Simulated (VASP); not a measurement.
# HC12 (a cell with a defect) in VASP: a series of runs

The runs below take HC12 (a cell with a defect) through single point, with PBE.

All numbers are computed with VASP 6.6.1; they aren't measurements. Logs are shortened: lines on timing, memory, paths and dates and some standing lists are left out, and cuts for length are marked.

**1. The cell of the first run**

The cell holds a defect, 13 atoms: a = 4.374 Å, b = 4.374 Å, c = 4.374 Å, α = 80.41°, β = 70.53°, γ = 60.00°.

**2. Single point, PBE**

File INCAR:

```
  PREC = Accurate
  ENCUT = 520
  EDIFF = 1E-7
  ISMEAR = 0
  SIGMA = 0.05
  LREAL = False
  LASPH = True
  NELM = 60
  ALGO = Normal
  ISIF = 2
  LWAVE = False
  LCHARG = True
  GGA = PE
  LELF = True
  LVHAR = True
  NELECT = 48.0
  NBANDS = 36
```

File KPOINTS:

```
Automatic mesh
0
Gamma
  6 6 6
```

File POSCAR:

```
HC12
1.0
   -3.5715485858     -1.7857742929     -1.7857742929
   -1.7857742929     -3.5715485858      1.7857742929
   -3.5715485858      1.7857742929      1.7857742929
C H
12 1
Direct
    0.9166666667      0.6666666667      0.2500000000
    0.5833333333      0.3333333333      0.2500000000
    0.2500000000      0.0000000000      0.2500000000
    0.0833333333      0.3333333333      0.7500000000
    0.7500000000      0.0000000000      0.7500000000
    0.4166666667      0.6666666667      0.7500000000
    0.5416666667      0.6666666667      0.3750000000
    0.2083333333      0.3333333333      0.3750000000
    0.8750000000      0.0000000000      0.3750000000
    0.7083333333      0.3333333333      0.8750000000
    0.3750000000      0.0000000000      0.8750000000
    0.0416666667      0.6666666667      0.8750000000
    0.7916666667      0.5416666667      0.2500000000
```

Potentials or basis: VASP PAW PBE potentials, release 64 (C, H).

Command:

```sh
> cat potpaw_PBE.64/C/POTCAR potpaw_PBE.64/H/POTCAR > POTCAR
> mpirun -np 1 vasp_std > vasp.out
```

OUTCAR:

```text
PREC = Accurate
   ENCUT = 520
   EDIFF = 1E-7
   ISMEAR = 0
   LREAL = False
   LASPH = True
   NELM = 60
   ISIF = 2
   GGA = PE
   NELECT = 48.0

 ion  position               nearest neighbor table
   1  0.917  0.667  0.250-  13 0.95   9 1.55  12 1.55   7 1.55   8 1.55
   2  0.583  0.333  0.250-   8 1.55  10 1.55   9 1.55   7 1.55
   3  0.250  0.000  0.250-   8 1.55   9 1.55  11 1.55   7 1.55
   4  0.083  0.333  0.750-   8 1.55  10 1.55  11 1.55  12 1.55
   5  0.750  0.000  0.750-  10 1.55   9 1.55  11 1.55  12 1.55
   6  0.417  0.667  0.750-  11 1.55   7 1.55  12 1.55  10 1.55
   7  0.542  0.667  0.375-  13 0.95   6 1.55   1 1.55   3 1.55   2 1.55
   8  0.208  0.333  0.375-   3 1.55   2 1.55   4 1.55   1 1.55
   9  0.875  0.000  0.375-   1 1.55   3 1.55   5 1.55   2 1.55
  10  0.708  0.333  0.875-   5 1.55   4 1.55   2 1.55   6 1.55
  11  0.375  0.000  0.875-   6 1.55   5 1.55   3 1.55   4 1.55
  12  0.042  0.667  0.875-   1 1.55   6 1.55   5 1.55   4 1.55
  13  0.792  0.542  0.250-   1 0.95   7 0.95

  LATTYP: Found a base centered monoclinic cell.
 ALAT       =     4.3742358134
 B/A-ratio  =     1.7320508076
 C/A-ratio  =     1.0000000000
 COS(beta)  =    -0.3333333333

  Lattice vectors:

 A1 = (   1.7857742929,  -1.7857742929,   3.5715485858)
 A2 = (   1.7857742929,   3.5715485858,  -1.7857742929)
 A3 = (  -3.5715485858,   1.7857742929,   1.7857742929)

Analysis of symmetry for initial positions (statically):
=====================================================================
 Subroutine PRICEL returns:
 Original cell was already a primitive cell.

 Routine SETGRP: Setting up the symmetry group for a
 base centered monoclinic supercell.

 Subroutine GETGRP returns: Found  1 space group operations
 (whereof  1 operations were pure point group operations)
 out of a pool of  4 trial point group operations.

The static configuration has the point symmetry C_1 .

Analysis of symmetry for dynamics (positions and initial velocities):
=====================================================================
 Subroutine PRICEL returns:
 Original cell was already a primitive cell.

 Routine SETGRP: Setting up the symmetry group for a
 base centered monoclinic supercell.

 Subroutine GETGRP returns: Found  1 space group operations
 (whereof  1 operations were pure point group operations)
 out of a pool of  4 trial point group operations.

The dynamic configuration has the point symmetry C_1 .

 Subroutine INISYM returns: Found  1 space group operations
 (whereof  1 operations are pure point group operations),
 and found     1 'primitive' translations

----------------------------------------------------------------------------------------

                                     Primitive cell

  volume of cell :      68.3378

  direct lattice vectors                    reciprocal lattice vectors
    -3.571548586 -1.785774293 -1.785774293    -0.139995296 -0.046665099 -0.233325493
    -1.785774293 -3.571548586  1.785774293     0.000000000 -0.186660394  0.186660394
    -3.571548586  1.785774293  1.785774293    -0.139995296  0.139995296  0.139995296

  length of vectors
     4.374235813  4.374235813  4.374235813     0.276074446  0.263977661  0.242478965

  position of ions in fractional coordinates (direct lattice)
     0.916666667  0.666666667  0.250000000
     0.583333333  0.333333333  0.250000000
     0.250000000  0.000000000  0.250000000
     0.083333333  0.333333333  0.750000000
     0.750000000  0.000000000  0.750000000
     0.416666667  0.666666667  0.750000000
     0.541666667  0.666666667  0.375000000
     0.208333333  0.333333333  0.375000000
     0.875000000  0.000000000  0.375000000
     0.708333333  0.333333333  0.875000000
     0.375000000  0.000000000  0.875000000
     0.041666667  0.666666667  0.875000000
     0.791666667  0.541666667  0.250000000

  ion indices of the primitive-cell ions
   primitive index   ion index
                 1           1
                 2           2
                 3           3
                 4           4
                 5           5
                 6           6
                 7           7
                 8           8
                 9           9
                10          10
                11          11
                12          12
                13          13

----------------------------------------------------------------------------------------

 KPOINTS: Automatic mesh

Automatic generation of k-mesh.
 Grid dimensions read from file:
 generate k-points for:    6    6    6

 Generating k-lattice:

  Cartesian coordinates                     Fractional coordinates (reciprocal lattice)
    -0.023332549 -0.007777516 -0.038887582     0.166666667 -0.000000000 -0.000000000
     0.000000000 -0.031110066  0.031110066     0.000000000  0.166666667  0.000000000
    -0.023332549  0.023332549  0.023332549     0.000000000  0.000000000  0.166666667

  Length of vectors
     0.046012408  0.043996277  0.040413161

  Shift w.r.t. Gamma in fractional coordinates (k-lattice)
     0.000000000  0.000000000  0.000000000

 Subroutine IBZKPT returns following result:
 ===========================================

 Found    112 irreducible k-points:

 Following reciprocal coordinates:
            Coordinates               Weight
  0.000000  0.000000  0.000000      1.000000
  0.166667  0.000000 -0.000000      2.000000
 -0.166667 -0.166667  0.000000      2.000000
  0.333333  0.000000 -0.000000      2.000000
 -0.333333 -0.333333  0.000000      2.000000
  0.500000  0.000000 -0.000000      1.000000
[... 16 lines left out ...]
 -0.166667 -0.166667 -0.166667      2.000000
  0.333333  0.000000  0.166667      2.000000
 [... further k-points ...]
   k-points           NKPTS =    112   k-points in BZ     NKDIM =    112   number of bands    NBANDS=     36
   number of dos      NEDOS =    301   number of ions     NIONS =     13
   total plane-waves  NPLWV =  46656
   dimension x,y,z NGX =    36 NGY =   36 NGZ =   36
   dimension x,y,z NGXF=    72 NGYF=   72 NGZF=   72
   ions per type =              12   1
   NGX,Y,Z   is equivalent  to a cutoff of  13.68, 13.68, 13.68 a.u.
   NGXF,Y,Z  is equivalent  to a cutoff of  27.36, 27.36, 27.36 a.u.
 SYSTEM =  unknown system
   PREC   = accura    normal or accurate (medium, high low for compatibility)
   ISTART =      0    job   : 0-new  1-cont  2-samecut
   ICHARG =      2    charge: 1-file 2-atom 10-const
   ISPIN  =      1    spin polarized calculation?
   LNONCOLLINEAR =      F non collinear calculations
   LSORBIT =      F    spin-orbit coupling
   LASPH  =      T    aspherical Exc in radial PAW
   ENCUT  =  520.0 eV  38.22 Ry    6.18 a.u.   8.13  8.13  8.13*2*pi/ulx,y,z
   NELM   =     60;   NELMIN=  2; NELMDL= -5     # of ELM steps
   EDIFF  = 0.1E-06   stopping-criterion for ELM
   LREAL  =      F    real-space projection
   EDIFFG = 0.1E-05   stopping-criterion for IOM
   NSW    =      0    number of steps for IOM
   IBRION =     -1    ionic relax: 0-MD 1-quasi-New 2-CG
   NFREE  =      0    steps in history (QN), initial steepest desc. (CG)
   ISIF   =      2    stress and relaxation
   ISYM   =      2    0-nonsym 1-usesym 2-fastsym
   POTIM  = 0.5000    time-step for ionic-motion
   TEBEG  =    0.0;   TEEND  =   0.0 temperature during run
   PSTRESS=    0.0 pullay stress
   NELECT =      48.0000    total number of electrons
   NUPDOWN=      -1.0000    fix difference up-down
   EMIN   =  10.00;   EMAX   =-10.00  energy-range for DOS
   EFERMI =   0.00;   METHOD = LEGACY
   ISMEAR =     0;   SIGMA  =   0.05  broadening in eV -4-tet -1-fermi 0-gaus
   EFERMI_NEDOS =   21; number of points for ismear=-14 and -15
   IALGO  =     38    algorithm
   IMIX   =      4    mixing-type and parameters
     AMIX     =   0.40;   BMIX     =  1.00
     AMIX_MAG =   1.60;   BMIX_MAG =  1.00
  volume/ion in A,a.u.               =       5.26        35.47
  Fermi-wavevector in a.u.,A,eV,Ry     =   1.455241  2.750007 28.813417  2.117726
  Thomas-Fermi vector in A             =   2.572298
   LORBIT       =      0    0 simple, 1 ext, 2 COOP (PROOUT), +10 PAW based schemes
   GGA     = PE    functional components
   LHFCALC =     F    Hartree Fock is set to
   AEXX    =    0.0000 exact exchange contribution
   IVDW    =     0    specifies the selected vdW correction
   LEPSILON=     F    determine dielectric tensor
   LRPA    =     F    only Hartree local field effects (RPA)
 non-spin polarized calculation
 Gauss-broadening in eV      SIGMA  =   0.05
  energy-cutoff  :      520.00
  volume of cell :       68.34
 maximum number of plane-waves:      1862
 NGX is ok and might be reduce to    36

 number of electron      48.0000004 magnetization

 Free energy of the ion-electron system (eV)
  ---------------------------------------------------
  ext. energy  EPLUGINS =         0.00000000
  ---------------------------------------------------
  free energy    TOTEN  =      -116.58437814 eV

  energy without entropy =     -116.58437814  energy(sigma->0) =     -116.58437814

 E-fermi :  10.1061     XC(G=0): -13.2111

 val. band max:        9.8383574756   @ k =   0.0000   0.0000   0.0000
 cond. band min:      13.3008154767   @ k =  -0.3333   0.3333   0.3333
 fundamental gap:      3.4624580011
 Fermi energy:        10.1061357379

 k-point     1 :       0.0000    0.0000    0.0000
  band No.  band energies     occupation
      1     -13.0201      2.00000
      2      -8.4105      2.00000
      3      -5.2503      2.00000
      4      -4.4513      2.00000
      5      -4.1635      2.00000
      6      -3.9237      2.00000
[... 28 lines left out ...]
     35      19.4348      0.00000
     36      20.0225      0.00000

 k-point     2 :       0.1667    0.0000   -0.0000
  band No.  band energies     occupation
      1     -12.8554      2.00000
      2      -8.5578      2.00000
      3      -5.6981      2.00000
      4      -5.3319      2.00000
      5      -4.5987      2.00000
      6      -4.0338      2.00000
[... 28 lines left out ...]
     35      19.4685      0.00000
     36      19.7399      0.00000

 k-point     3 :      -0.1667   -0.1667    0.0000
  band No.  band energies     occupation
      1     -12.8538      2.00000
      2      -8.5675      2.00000
      3      -5.7335      2.00000
      4      -5.3088      2.00000
      5      -4.5685      2.00000
      6      -3.9758      2.00000
[... 28 lines left out ...]
     35      19.3993      0.00000
     36      19.7744      0.00000
[... 742 lines left out ...]
 k-point    23 :      -0.1667   -0.1667   -0.1667
  band No.  band energies     occupation
      1     -12.8160      2.00000
      2      -8.5620      2.00000
      3      -5.9073      2.00000
      4      -5.0555      2.00000
      5      -4.4342      2.00000
      6      -3.9964      2.00000
[... 28 lines left out ...]
     35      19.7352      0.00000
     36      20.9597      0.00000

 k-point    24 :       0.3333    0.0000    0.1667
  band No.  band energies     occupation
      1     -12.4655      2.00000
      2      -8.8046      2.00000
      3      -6.5300      2.00000
      4      -5.5430      2.00000
      5      -5.3218      2.00000
      6      -4.7039      2.00000
[... 28 lines left out ...]
     35      18.9172      0.00000
     36      20.1332      0.00000

 [... further k-points ...]

------------------------ aborting loop because EDIFF is reached ----------------------------------------

  FORCE on cell =-STRESS in cart. coord.  units (eV):
  Direction    XX          YY          ZZ          XY          YZ          ZX
  --------------------------------------------------------------------------------------
  -------------------------------------------------------------------------------------
  Total       -3.8613658     -3.8053135     -1.9717880      6.5279140      2.8597651      3.0132864
  in kB      -90.5295954    -89.2154519    -46.2285046    153.0467321     67.0471010     70.6464022
  external PRESSURE =     -75.3245173 kB  Pullay stress =       0.0000000 kB

 VOLUME and BASIS-vectors are now :
 -----------------------------------------------------------------------------
  energy-cutoff  :      520.00
  volume of cell :       68.34
      direct lattice vectors                 reciprocal lattice vectors
    -3.571548586 -1.785774293 -1.785774293    -0.139995296 -0.046665099 -0.233325493
    -1.785774293 -3.571548586  1.785774293     0.000000000 -0.186660394  0.186660394
    -3.571548586  1.785774293  1.785774293    -0.139995296  0.139995296  0.139995296

 POSITION                                       TOTAL-FORCE (eV/Angst)
 -----------------------------------------------------------------------------------
     -5.35732     -3.57155     -0.00000        -9.342421     -9.556410     -2.141564
     -3.57155     -1.78577     -0.00000         1.609711      1.001880     -0.570511
     -1.78577      0.00000      0.00000         0.368797     -0.519153     -0.864148
     -3.57155      0.00000      1.78577        -0.057261      0.145729      0.069680
     -5.35732      0.00000      0.00000        -0.116655      0.251135      0.271297
     -5.35732     -1.78577      1.78577        -0.900171      0.248840     -0.008851
     -4.46444     -2.67866      0.89289         3.933934      4.175779     12.378675
     -2.67866     -0.89289      0.89289        -0.997935      0.481371      0.000404
     -4.46444     -0.89289     -0.89289        -0.317160      0.626485      0.823523
     -6.25021     -0.89289      0.89289         0.223852     -0.198247     -0.229104
     -4.46444      0.89289      0.89289         0.192688     -0.274482     -0.236204
     -4.46444     -0.89289      2.67866         0.764170     -0.925244     -0.679064
     -4.68766     -2.90188      0.00000         4.638451      4.542317     -8.814131
 -----------------------------------------------------------------------------------
    total drift:                               -0.000014      0.000015      0.000009

  FREE ENERGIE OF THE ION-ELECTRON SYSTEM (eV)
  ---------------------------------------------------
  free  energy   TOTEN  =      -116.5843781354 eV

  energy  without entropy=     -116.5843781354  energy(sigma->0) =     -116.58437814
```

Run time: 6.7 min. Hardware: 1 thread of Intel Xeon 8481C, shared host; peak memory 0.33 GiB.

Results:

```
Free energy   : -116.5844 eV
Largest force : 13.643 eV/Å
```

Forces on the atoms (eV/Å):
```
C   -9.342 -9.556 -2.142
C    1.610  1.002 -0.571
C    0.369 -0.519 -0.864
C   -0.057  0.146  0.070
C   -0.117  0.251  0.271
C   -0.900  0.249 -0.009
C    3.934  4.176 12.379
C   -0.998  0.481  0.000
C   -0.317  0.626  0.824
C    0.224 -0.198 -0.229
C    0.193 -0.274 -0.236
C    0.764 -0.925 -0.679
H    4.638  4.542 -8.814
```

Levels at points of the mesh, in eV from the Fermi level:
| k point | band 22 | band 23 | band 24 | band 25 | band 26 | band 27 |
| --- | --- | --- | --- | --- | --- | --- |
| (0.00, 0.00, 0.00) | -0.56 | -0.35 | -0.27 | 3.94 | 4.76 | 5.02 |
| (0.50, 0.00, 0.00) | -4.34 | -2.43 | -2.36 | 4.53 | 5.43 | 6.18 |
| (0.50, 0.50, 0.00) | -4.33 | -2.33 | -2.26 | 4.05 | 6.06 | 6.13 |
| (0.00, 0.50, 0.00) | -3.11 | -2.27 | -1.43 | 3.88 | 4.34 | 6.21 |
| (0.00, 0.00, 0.50) | -2.64 | -1.62 | -1.61 | 5.28 | 6.32 | 6.60 |
| (0.50, 0.00, 0.50) | -3.59 | -3.08 | -3.02 | 3.65 | 4.38 | 4.75 |
| (0.50, 0.50, 0.50) | -3.59 | -3.09 | -3.04 | 3.41 | 4.38 | 4.97 |
| (0.00, 0.50, 0.50) | -4.37 | -4.03 | -3.99 | 5.09 | 5.33 | 5.65 |

Caveat: the cell carries a net charge on a neutralising background, which shifts energy and pressure; the cell is charged against a uniform background, so pressure and absolute levels hang on convention.

[end of part 1 of 2]
